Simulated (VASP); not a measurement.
RbN: single point with r2SCAN

Crystal: RbN.

```
CELL_PARAMETERS angstrom
3.78346 0.00000 0.00000
0.00000 3.78346 0.00000
0.00000 0.00000 3.78346
ATOMIC_POSITIONS crystal
Rb 0.00000 0.00000 0.00000
N 0.50000 0.50000 0.50000
```

- Program: VASP 6.6.1
- Task: single point
- Functional: r2SCAN
- Potentials or basis: VASP PAW PBE potentials, release 64 (Rb_sv, N)
- Cutoff: 660 eV
- k mesh: 9 × 9 × 9
- Occupations: methfessel-paxton, width 0.0978 eV
- Spin: no spin polarisation
- Dipole correction: no
- Further INCAR settings: ALGO = Normal; EDIFF = 1e-06; NBANDS = 14

| Property | Result |
| --- | --- |
| Pressure | -4.1 GPa |
| Band gap on the k mesh | zero (bands 7 and 8 overlap by 1.05 eV) |

Levels at points of the mesh, in eV from the Fermi level:
```tsv
k point	band 3	band 4	band 5	band 6	band 7	band 8	band 9	band 10	band 11	band 12
(0.00, 0.00, 0.00)	-9.94	-9.94	-9.94	0.29	0.29	0.29	4.52	5.96	5.96	11.57
```

It took 100 s on 1 thread of Intel Xeon 8481C, on a shared host, peak memory 0.2 GiB.

Caveat: the cell stands under tension; the PAW data sets were made with another functional, which shifts forces and pressure a little.
